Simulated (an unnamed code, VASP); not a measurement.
# GaN: VASP beside the unnamed code

```
Ga N
1.0
     1.73724    1.00299    5.92447
    -1.73724    1.00299    5.92447
     0.00000   -2.00599    5.92447
Ga N
2 2
Direct
  0.42544 0.42544 0.42544
  0.57456 0.57456 0.57456
  0.05267 0.05267 0.05267
  0.94733 0.94733 0.94733
```

Alike in both runs: task single point; functional PBEsol; k mesh 6 × 6 × 6; occupations gaussian, width 0.1 eV; no spin polarisation.

|  | VASP | unnamed code |
| --- | --- | --- |
| version | VASP 6.6.1 | unnamed code |
| potentials or method | VASP PAW PBE potentials, release 64 (Ga_d, N) | scalar-relativistic, plane waves, PAW |
| plane-wave cutoff (eV) | 600 | 420 |
| valence electrons in the cell | 36 | 36 |

VASP gave:

- gap on the k mesh at the Fermi level (eV): none
- pressure (GPa): -22.4
- traceless stress, the component that is largest in VASP (GPa): 1.64
- rms of the force components (eV/Å): 0.506

Which values does the unnamed code return?

gap on the k mesh at the Fermi level (eV): none; pressure (GPa): -22.3; traceless stress, the component that is largest in VASP (GPa): 1.62; rms of the force components (eV/Å): 0.509.

VASP's potentials were made for PBE, not for PBEsol. Atom by atom the forces differ by 0.005 eV/Å (rms over components). A gap of «none» marks a metal or a gap that the smearing closes.

Time and hardware:

|  | VASP | unnamed code |
| --- | --- | --- |
| wall time | not given | 1.2 s |
| run on | 1 core | 1 thread |
| processor | Intel Xeon 8259CL | not recorded |
| launch command | `mpirun -np 1 vasp_std > vasp.out` | `dft run input.yaml --threads 1 --pin off --max-ram 1331MiB --backend cpu --events-out ev --progress --plain --runs-dir out` |

Each run was timed once on a host shared with other jobs, which can slow it. A time includes anything else that the run computed. The unnamed code was a development build. These times show the scale of the cost.
